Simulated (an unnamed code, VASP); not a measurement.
# PtSeO: VASP beside the unnamed code

```xyz
3
Lattice="3.9065 0.0000 0.0000 -1.9532 3.3831 0.0000 0.0000 0.0000 29.7060" Properties=species:S:1:pos:R:3 pbc="T T T"
Pt    0.0000    2.2554    8.9648
O     1.9532    1.1277    9.9226
Se    1.9532    1.1277    8.1127
```

Alike in both runs: task single point; functional r2SCAN; k mesh 12 × 12 × 1; no spin polarisation.

```csv
,VASP,unnamed code
version,VASP 6.6.1,unnamed code
potentials or method,"VASP PAW PBE potentials, release 64 (Pt, O, Se)","plane waves, PAW"
plane-wave cutoff (eV),520,500
occupations,"gaussian, width 0.01 eV",fixed
valence electrons in the cell,22,40
```

|  | VASP | unnamed code | unnamed code less VASP |
| --- | --- | --- | --- |
| gap on the k mesh at the Fermi level (eV) | 1.35 | 1.35 | -0.004 |
| rms of the force components (eV/Å) | 0.070 | 0.001 | -0.0689 |

VASP's potentials were made for PBE, not for r2SCAN. Atom by atom the forces differ by 0.071 eV/Å (rms over components). VASP's potentials hold 22 valence electrons a cell and the unnamed code's 40, so a difference there can come from the potentials and not from the codes.

Spin-orbit coupling is off throughout.

Time and hardware:

|  | VASP | unnamed code |
| --- | --- | --- |
| wall time | not given | 26 s |
| run on | 1 core | 2 threads |
| processor | Intel Xeon Platinum 8259CL (Skylake/Cascade Lake) | Arm Neoverse V2 |
| launch command | `mpirun -np 1 vasp_std > vasp.out` | `dft run input.yaml --threads 2 --pin off --max-ram 2764MiB --backend cpu --events-out ev --progress --plain --runs-dir out` |

Each run was timed once on a host shared with other jobs, which can slow it. A run may also have computed things that aren't shown. The unnamed code was a development build.
